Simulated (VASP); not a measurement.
# PtSe2 in VASP: notebook

The runs below take PtSe2 through single point, with PBE+D3(BJ).

All numbers are computed with VASP 6.6.1; they aren't measurements. Logs are shortened: lines on timing, memory, paths and dates and some standing lists are left out, and cuts for length are marked.

## Step 1: The cell of the first run

The cell holds a slab with vacuum, 3 atoms: a = 3.608 Å, b = 3.608 Å, c = 31.121 Å, α = 90.00°, β = 90.00°, γ = 120.00°.

## Step 2: Single point, PBE+D3(BJ)

Contents of INCAR:

```
SYSTEM = PtSe2
ALGO     = Normal         ! electronic algorithm
DIPOL    = 0.5 0.5 0.500
EDIFF    = 1E-6           ! SCF threshold, eV
ENCUT    = 400            ! plane-wave cutoff, eV
GGA      = PE             ! functional
GGA_COMPAT= .False.      
IDIPOL   = 3            
ISIF     = 2              ! what is computed and relaxed
ISMEAR   = 0              ! smearing method
IVDW     = 12             ! dispersion correction
LASPH    = .True.         ! aspherical terms in the spheres
LCHARG   = .False.        ! write CHGCAR
LDIPOL   = .True.       
LREAL    = .False.        ! projectors in reciprocal space
LWAVE    = .False.        ! write WAVECAR
NBANDS   = 18             ! bands
NELM     = 120            ! most SCF steps
NELMDL   = -8           
PREC     = Accurate       ! precision mode
SIGMA    = 0.02           ! smearing width, eV
```

Contents of KPOINTS:

```
k-points
0
Gamma
  9 9 1
  0 0 0
```

Contents of POSCAR:

```
PtSe2
1.0
    3.6080000000      0.0000000000      0.0000000000
   -1.8040000000      3.1246196569      0.0000000000
    0.0000000000      0.0000000000     31.1212903780
Se Pt
2 1
Direct
    0.6666666667      0.3333333333      0.4567016668
    0.3333333333      0.6666666667      0.5432983332
    0.0000000000      0.0000000000      0.5000000000
```

Potentials or basis: VASP PAW PBE potentials, release 64 (Se, Pt).

The run is started by

```sh
cat potpaw_PBE.64/Se/POTCAR potpaw_PBE.64/Pt/POTCAR > POTCAR
mpirun -np 1 vasp_std > vasp.out
```

OUTCAR:

```text
SYSTEM = PtSe2
   EDIFF = 1E-6
   ENCUT = 400
   GGA = PE
   ISIF = 2
   ISMEAR = 0
   IVDW = 12
   LASPH = .True.
   LREAL = .False.
   NELM = 120
   NELMDL = -8
   PREC = Accurate
 IVDW          = 12

 ion  position               nearest neighbor table
   1  0.667  0.333  0.457-   3 2.48   3 2.48   3 2.48
   2  0.333  0.667  0.543-   3 2.48   3 2.48   3 2.48
   3  0.000  0.000  0.500-   1 2.48   2 2.48   1 2.48   2 2.48   1 2.48   2 2.48

  LATTYP: Found a hexagonal cell.
 ALAT       =     3.6080000000
 C/A-ratio  =     8.6256348054

  Lattice vectors:

 A1 = (   3.6080000000,   0.0000000000,   0.0000000000)
 A2 = (  -1.8040000000,   3.1246196569,   0.0000000000)
 A3 = (   0.0000000000,   0.0000000000,  31.1212903780)

Analysis of symmetry for initial positions (statically):
=====================================================================
 Subroutine PRICEL returns:
 Original cell was already a primitive cell.

 Routine SETGRP: Setting up the symmetry group for a
 hexagonal supercell.

 Subroutine GETGRP returns: Found 12 space group operations
 (whereof 12 operations were pure point group operations)
 out of a pool of 24 trial point group operations.

The static configuration has the point symmetry D_3d.

Analysis of symmetry for dynamics (positions and initial velocities):
=====================================================================
 Subroutine PRICEL returns:
 Original cell was already a primitive cell.

 Routine SETGRP: Setting up the symmetry group for a
 hexagonal supercell.

 Subroutine GETGRP returns: Found 12 space group operations
 (whereof 12 operations were pure point group operations)
 out of a pool of 24 trial point group operations.

The dynamic configuration has the point symmetry D_3d.

 Subroutine INISYM returns: Found 12 space group operations
 (whereof 12 operations are pure point group operations),
 and found     1 'primitive' translations

----------------------------------------------------------------------------------------

                                     Primitive cell

  volume of cell :     350.8498

  direct lattice vectors                    reciprocal lattice vectors
     3.608000000  0.000000000  0.000000000     0.277161863  0.160019476  0.000000000
    -1.804000000  3.124619657  0.000000000     0.000000000  0.320038952  0.000000000
     0.000000000  0.000000000 31.121290378     0.000000000  0.000000000  0.032132344

[... 76 lines left out ...]
   IBRION =     -1    ionic relax: 0-MD 1-quasi-New 2-CG
   NFREE  =      0    steps in history (QN), initial steepest desc. (CG)
   ISIF   =      2    stress and relaxation
   ISYM   =      2    0-nonsym 1-usesym 2-fastsym
   POTIM  = 0.5000    time-step for ionic-motion
   TEBEG  =    0.0;   TEEND  =   0.0 temperature during run
   PSTRESS=    0.0 pullay stress
   NELECT =      22.0000    total number of electrons
   NUPDOWN=      -1.0000    fix difference up-down
   EMIN   =  10.00;   EMAX   =-10.00  energy-range for DOS
   EFERMI =   0.00;   METHOD = LEGACY
   ISMEAR =     0;   SIGMA  =   0.02  broadening in eV -4-tet -1-fermi 0-gaus
   EFERMI_NEDOS =   21; number of points for ismear=-14 and -15
   IALGO  =     38    algorithm
   IMIX   =      4    mixing-type and parameters
     AMIX     =   0.40;   BMIX     =  1.00
     AMIX_MAG =   1.60;   BMIX_MAG =  1.00
  volume/ion in A,a.u.               =     116.95       789.22
  Fermi-wavevector in a.u.,A,eV,Ry     =   0.650392  1.229063  5.755400  0.423010
  Thomas-Fermi vector in A             =   1.719656
   LORBIT       =      0    0 simple, 1 ext, 2 COOP (PROOUT), +10 PAW based schemes
   GGA     = PE    functional components
   LHFCALC =     F    Hartree Fock is set to
   AEXX    =    0.0000 exact exchange contribution
   IVDW    =    12    specifies the selected vdW correction
   LEPSILON=     F    determine dielectric tensor
   LRPA    =     F    only Hartree local field effects (RPA)
 non-spin polarized calculation
 Gauss-broadening in eV      SIGMA  =   0.02
  energy-cutoff  :      400.00
  volume of cell :      350.85
 maximum number of plane-waves:      6402
 NGX is ok and might be reduce to    24

 number of electron      22.0000004 magnetization

 dipolmoment           0.000000      0.000000     -0.000000 electrons x Angstroem

 Free energy of the ion-electron system (eV)
  ---------------------------------------------------
  ext. energy  EPLUGINS =         0.00000000
  ---------------------------------------------------
  free energy    TOTEN  =       -14.17416026 eV

  energy without entropy =      -14.17416026  energy(sigma->0) =      -14.17416026

 E-fermi :  -3.4344     XC(G=0):  -2.2571

 val. band max:       -3.5483959205   @ k =   0.1111   0.0000   0.0000
 cond. band min:      -2.2506095047   @ k =   0.2222   0.0000   0.0000
 fundamental gap:      1.2977864158
 Fermi energy:        -3.4344398400

 k-point     1 :       0.0000    0.0000    0.0000
  band No.  band energies     occupation
      1     -18.0314      2.00000
      2     -16.2008      2.00000
      3      -9.2080      2.00000
      4      -8.9562      2.00000
      5      -8.9562      2.00000
      6      -6.7429      2.00000
[... 229 lines left out ...]
      5      -8.9008      2.00000
      6      -7.3396      2.00000
[... 10 lines left out ...]
     17       5.1914      0.00000
     18       5.7196      0.00000

------------------------ aborting loop because EDIFF is reached ----------------------------------------

 vacuum level on the upper side and lower side of the slab       (xc-potential included)        -0.006        -0.006

 Edisp (eV)   -0.94348

 E8    (eV) :    -0.4330

  FORCE on cell =-STRESS in cart. coord.  units (eV):
  Direction    XX          YY          ZZ          XY          YZ          ZX
  --------------------------------------------------------------------------------------
  -------------------------------------------------------------------------------------
  Total       2.78445     2.78445     1.15595     0.00000    -0.00000     0.00000
  in kB      12.71537    12.71537     5.27870     0.00000    -0.00000     0.00000
  external pressure =       10.24 kB  Pullay stress =        0.00 kB

 VOLUME and BASIS-vectors are now :
 -----------------------------------------------------------------------------
  energy-cutoff  :      400.00
  volume of cell :      350.85
      direct lattice vectors                 reciprocal lattice vectors
     3.608000000  0.000000000  0.000000000     0.277161863  0.160019476  0.000000000
    -1.804000000  3.124619657  0.000000000     0.000000000  0.320038952  0.000000000
     0.000000000  0.000000000 31.121290378     0.000000000  0.000000000  0.032132344

 POSITION                                       TOTAL-FORCE (eV/Angst)
 -----------------------------------------------------------------------------------
      1.80400      1.04154     14.21315         0.000000     -0.000000     -0.439547
     -0.00000      2.08308     16.90815        -0.000000      0.000000      0.439547
      0.00000      0.00000     15.56065         0.000000      0.000000      0.000000
 -----------------------------------------------------------------------------------
    total drift:                                0.000000      0.000000      0.000000

  FREE ENERGIE OF THE ION-ELECTRON SYSTEM (eV)
  ---------------------------------------------------
  free  energy   TOTEN  =       -15.1176433922 eV

  energy  without entropy=      -15.1176433922  energy(sigma->0) =      -15.11764339

 vacuum level on the upper side and lower side of the slab         1.919         1.919
```

OSZICAR:

```text
N       E                     dE             d eps       ncg     rms          rms(c)
DAV:   1     0.165306166014E+03    0.16531E+03   -0.60792E+03   432   0.697E+02
DAV:   2     0.453287979871E+01   -0.16077E+03   -0.14930E+03   692   0.144E+02
DAV:   3    -0.146997259248E+02   -0.19233E+02   -0.19106E+02   544   0.636E+01
[... 17 lines left out ...]
DAV:  21    -0.141741501956E+02   -0.93273E-05   -0.74395E-07   444   0.381E-03    0.694E-03
DAV:  22    -0.141741543178E+02   -0.41222E-05   -0.12128E-07   426   0.183E-03    0.549E-03
DAV:  23    -0.141741582029E+02   -0.38851E-05   -0.21949E-07   404   0.191E-03    0.243E-03
DAV:  24    -0.141741594326E+02   -0.12297E-05   -0.59130E-08   440   0.131E-03    0.118E-03
DAV:  25    -0.141741602647E+02   -0.83209E-06   -0.37120E-08   430   0.871E-04
   1 F= -.15117643E+02 E0= -.15117643E+02  d E =-.797563E-17
```

Run time: 2.2 min. Hardware: 1 thread of Intel Xeon 8481C, shared host; peak memory 0.37 GiB.

Results:

```yaml
Free_energy: -15.1176 eV
Largest_force: 0.440 eV/Å
Band_gap_on_the_k_mesh: 1.30 eV (least direct gap 1.53 eV)
Dispersion_energy_per_atom: -0.314 eV
```

Forces on the atoms (eV/Å):
```
Se   0.000  0.000 -0.440
Se   0.000  0.000  0.440
Pt   0.000  0.000  0.000
```

Caveat: spin-orbit coupling is left out, which moves the levels of the heavy elements.

## Step 3: Single point, PBE+D3(BJ)

This run uses another cell than the first one.

Contents of INCAR:

```
  PREC = Accurate
  ENCUT = 400
  EDIFF = 1E-6
  ISMEAR = 0
  SIGMA = 0.02
  LREAL = False
  LASPH = True
  NELM = 120
  ALGO = Normal
  ISIF = 2
  LWAVE = False
  LCHARG = False
  LDIPOL = True
  IDIPOL = 3
  DIPOL = 0.5 0.5 0.500
  GGA = PE
  IVDW = 12
  NBANDS = 18
  GGA_COMPAT = False
  NELMDL = -8
```

Contents of KPOINTS:

```
regular mesh
0
Gamma
  9 9 1
```

Contents of POSCAR:

```
PtSe2
1.0
    3.5590000000      0.0000000000      0.0000000000
   -1.7795000000      3.0821844121      0.0000000000
    0.0000000000      0.0000000000     31.1212903780
Se Pt
2 1
Direct
    0.6666666667      0.3333333333      0.4552235790
    0.3333333333      0.6666666667      0.5447764210
    0.0000000000      0.0000000000      0.5000000000
```

Potentials or basis: VASP PAW PBE potentials, release 64 (Se, Pt).

The run is started by

```sh
cat potpaw_PBE.64/Se/POTCAR potpaw_PBE.64/Pt/POTCAR > POTCAR
mpirun -np 1 vasp_std > vasp.out
```

Wall time 69 s (1 thread of Intel Xeon (Emerald Rapids), shared host); peak memory 0.35 GiB.

Results (log left out):

```yaml
Free_energy: -15.0653 eV
Largest_force: 0.237 eV/Å
Band_gap_on_the_k_mesh: 1.09 eV (least direct gap 1.38 eV)
Dispersion_energy_per_atom: -0.321 eV
```

Forces in eV/Å, atoms in the order of the input:
```
Se   0.000  0.000 -0.237
Se   0.000  0.000  0.237
Pt   0.000  0.000  0.000
```

Levels at points of the mesh, in eV from the valence-band top:
| k point | band 9 | band 10 | band 11 | band 12 | band 13 | band 14 |
| --- | --- | --- | --- | --- | --- | --- |
| (0.00, 0.00, 0.00) | -1.29 | 0.00 | 0.00 | 2.90 | 2.90 | 4.26 |

Caveat: spin-orbit coupling is left out, which moves the levels of the heavy elements.

## Step 4: Single point, PBE+D3(BJ)

This run uses another cell than the first one.

Contents of INCAR:

```
SYSTEM = PtSe2
ALGO     = Normal         ! electronic algorithm
DIPOL    = 0.5 0.5 0.500
EDIFF    = 1E-6           ! SCF threshold, eV
ENCUT    = 400            ! plane-wave cutoff, eV
GGA      = PE             ! functional
GGA_COMPAT= .False.      
IDIPOL   = 3            
ISIF     = 2              ! what is computed and relaxed
ISMEAR   = 0              ! smearing method
IVDW     = 12             ! dispersion correction
LASPH    = .True.         ! aspherical terms in the spheres
LCHARG   = .True.         ! write CHGCAR
LDIPOL   = .True.       
LELF     = .True.         ! ELF
LREAL    = .False.        ! projectors in reciprocal space
LVACPOTAV= .True.       
LVHAR    = .True.       
LWAVE    = .False.        ! write WAVECAR
NBANDS   = 18             ! bands
NELM     = 120            ! most SCF steps
NELMDL   = -8           
PREC     = Accurate       ! precision mode
SIGMA    = 0.02           ! smearing width, eV
```

Contents of KPOINTS:

```
k-points
0
Gamma
  9 9 1
  0 0 0
```

Contents of POSCAR:

```
PtSe2
1.0
    3.6580000000      0.0000000000      0.0000000000
   -1.8290000000      3.1679209270      0.0000000000
    0.0000000000      0.0000000000     31.1212903780
Se Pt
2 1
Direct
    0.6666666667      0.3333333333      0.4581797546
    0.3333333333      0.6666666667      0.5418202454
    0.0000000000      0.0000000000      0.5000000000
```

The run is started by

```sh
cat potpaw_PBE.64/Se/POTCAR potpaw_PBE.64/Pt/POTCAR > POTCAR
mpirun -np 1 vasp_std > vasp.out
```

It took 96 s on 1 thread of Intel Xeon 8481C, shared host; peak memory 0.35 GiB.

The run converged. Its results:

| Property | Result |
| --- | --- |
| Free energy | -15.1383 eV |
| Largest force | 0.645 eV/Å |
| Band gap on the k mesh | 1.41 eV (least direct gap 1.66 eV) |
| Dispersion energy per atom | -0.308 eV |

Forces in eV/Å, atoms in the order of the input:
```
Se   0.000  0.000 -0.645
Se   0.000  0.000  0.645
Pt   0.000  0.000  0.000
```

Levels at points of the mesh, in eV from the valence-band top:
```csv
k point,band 7,band 8,band 9,band 10,band 11,band 12,band 13,band 14,band 15,band 16
"(0.00, 0.00, 0.00)",-3.08,-1.33,-0.73,0.00,0.00,3.14,3.14,4.60,5.14,5.60
```

Caveat: spin-orbit coupling is left out, which moves the levels of the heavy elements.

## Step 5: The runs side by side

```tsv
cell	gap on the mesh (eV)	largest force (eV/Å)
a = 3.608, b = 3.608, c = 31.121 Å, angles 90.0, 90.0, 120.0°, 3 atoms, atomic positions A	1.30	0.44
a = 3.559, b = 3.559, c = 31.121 Å, angles 90.0, 90.0, 120.0°, 3 atoms, atomic positions B	1.09	0.24
a = 3.658, b = 3.658, c = 31.121 Å, angles 90.0, 90.0, 120.0°, 3 atoms, atomic positions C	1.41	0.64
```

Alike in all rows: task single point; level PBE+D3(BJ); potentials or basis VASP PAW PBE potentials, release 64 (Se, Pt); no spin polarisation; k mesh 9 × 9 × 1; cutoff (eV) 400; smearing gaussian 0.02 eV.

Caveats: spin-orbit coupling is left out, which moves the levels of the heavy elements.

Absolute energies hang on the potentials; compare differences alone.
